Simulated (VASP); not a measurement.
Input of a VASP 6.6.1 run:

File POSCAR:

```
InGaAs2
1.0
    4.2095924046      0.0000000000      0.0000000000
    0.0000000000      4.1559802593      0.0000000000
    0.0000000000      0.0000000000      5.9135166472
Ga As In
1 2 1
Direct
    0.0000000000      0.0000000000     -0.0007113349
    0.0000000000      0.5000000000      0.2310868894
    0.5000000000      0.0000000000      0.7706955734
    0.5000000000      0.5000000000      0.4989288720
```

The input INCAR.step1:

```
PREC = Accurate ; ENCUT = 520
ISMEAR = -1 ; SIGMA = 0.02
LREAL = False ; LASPH = True
NELM = 100 ; NBANDS = 26
GGA = PE ; ALGO = Normal
EDIFF = 1E-4 ; LWAVE = True
LCHARG = False
```

The input INCAR.step2:

```
PREC = Accurate ; ENCUT = 520
EDIFF = 1E-7 ; ISMEAR = -1
SIGMA = 0.02 ; LREAL = False
LASPH = True ; NELM = 100
ALGO = Normal ; ISIF = 2
LWAVE = False ; LCHARG = False
METAGGA = R2SCAN ; LMIXTAU = True
NBANDS = 26 ; ISTART = 1
```

KPOINTS

```
Automatic mesh
0
Gamma
  6 6 4
```

Potentials or basis: VASP PAW PBE potentials, release 64 (Ga_d, As, In_d).

Command:

```sh
$ cat potpaw_PBE.64/Ga_d/POTCAR potpaw_PBE.64/As/POTCAR potpaw_PBE.64/In_d/POTCAR > POTCAR
$ cp INCAR.step1 INCAR
$ mpirun -np 1 vasp_std > vasp.out
$ cp INCAR.step2 INCAR
$ mpirun -np 1 vasp_std > vasp.out
```

(1) Predict the pressure.

(2) Predict the band gap on the k mesh.

(3) Estimate the largest force.

Answers

(1) -0.8 GPa.

(2) 0.17 eV.

(3) 0.008 eV/Å.

Caveat: the cell differs from its parent crystal (uniaxial x strain +1.3%); the PAW data sets were made with another functional, which shifts forces and pressure a little; spin-orbit coupling is left out, which moves the levels of the heavy elements.

The r2SCAN single point behind this (4 atoms in its input) needed 4.2 min (wall time) on one MPI rank of Intel Xeon Platinum 8488C (Sapphire Rapids). The host was shared with other jobs.
